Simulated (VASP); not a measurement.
Input of a VASP 6.6.1 run:

INCAR

```
SYSTEM = CsI
PREC = Accurate ; ENCUT = 500
EDIFF = 1E-6 ; ISMEAR = 0
SIGMA = 0.01 ; LREAL = .False.
LASPH = .True. ; NELM = 120
ALGO = Normal ; ISIF = 2
LWAVE = .False. ; LCHARG = .False.
NBANDS = 15 ; GGA_COMPAT = .False.
```

File KPOINTS:

```
Automatic mesh
0
Gamma
  2 2 2
  0 0 0
```

POSCAR

```
CsI
1.0
    4.6080831759      0.0000000000      0.0000000000
    0.0000000000      4.6080831759      0.0000000000
    0.0000000000      0.0000000000      4.6080831759
Cs I
1 1
Direct
    0.0000000000      0.0000000000      0.0000000000
    0.5000000000      0.5000000000      0.5000000000
```

Potentials or basis: VASP PAW LDA potentials, release 64 (Cs_sv, I).

Command:

```bash
$ cat potpaw_LDA.64/Cs_sv/POTCAR potpaw_LDA.64/I/POTCAR > POTCAR
$ mpirun -np 1 vasp_std > vasp.out
```

Task: Predict the pressure.

Result: -0.7 GPa.

Task: What does it give for the band gap on the k mesh?

Result: 3.36 eV, indirect (least direct gap 3.46 eV).

Caveat: the k points lie up to 0.68 Å⁻¹ apart; spin-orbit coupling is left out, which moves the levels of the heavy elements. A k mesh can miss the band edges.

The LDA single point behind this (2 atoms in its input) took 3.5 s on one MPI rank of Intel Xeon 6975P-C (Granite Rapids). The host was shared, so the time is rough.
